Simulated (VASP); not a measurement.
A run of VASP 6.6.1 is set up as follows.

INCAR

```
PREC     = Accurate       # precision mode
ENCUT    = 500            # plane-wave cutoff, eV
EDIFF    = 1E-6           # SCF threshold, eV
ISMEAR   = -1             # smearing method
SIGMA    = 0.05           # smearing width, eV
LREAL    = False          # projectors in reciprocal space
LASPH    = True           # aspherical terms in the spheres
NELM     = 120            # most SCF steps
ALGO     = Normal         # electronic algorithm
ISIF     = 2              # what is computed and relaxed
LWAVE    = False          # write WAVECAR
LCHARG   = True           # write CHGCAR
GGA      = PS             # functional
LELF     = True           # ELF
LVHAR    = True         
NBANDS   = 32             # bands
GGA_COMPAT= False
```

The input KPOINTS:

```
regular mesh
0
Gamma
  5 5 5
```

Contents of POSCAR:

```
Sn3Te
1.0
    5.8980082921      0.0000000000      0.0000000000
    0.0000000000      5.8980082921      0.0000000000
    0.0000000000      0.0000000000      5.8980082921
Te Sn
1 3
Direct
    0.0000000000      0.0000000000      0.0000000000
    0.5000000000      0.0000000000      0.0000000000
    0.0000000000      0.0000000000      0.5000000000
    0.0000000000      0.5000000000      0.0000000000
```

Potentials or basis: VASP PAW PBE potentials, release 64 (Te, Sn_d).

Command:

```sh
$ cat potpaw_PBE.64/Te/POTCAR potpaw_PBE.64/Sn_d/POTCAR > POTCAR
$ mpirun -np 1 vasp_std > vasp.out
```

Q: What does it give for the band gap on the k mesh?

A: Zero (bands 24 and 25 overlap by 1.80 eV).

Q: What does it give for the pressure?

A: 0.0 GPa.

Caveat: the PAW data sets were made with another functional, which shifts forces and pressure a little; spin-orbit coupling is left out, which moves the levels of the heavy elements.

Timing: the PBEsol single point behind this (4 atoms in its input) took 2.2 min on one MPI rank of Intel Xeon (Emerald Rapids). The host was shared, so the time is rough.
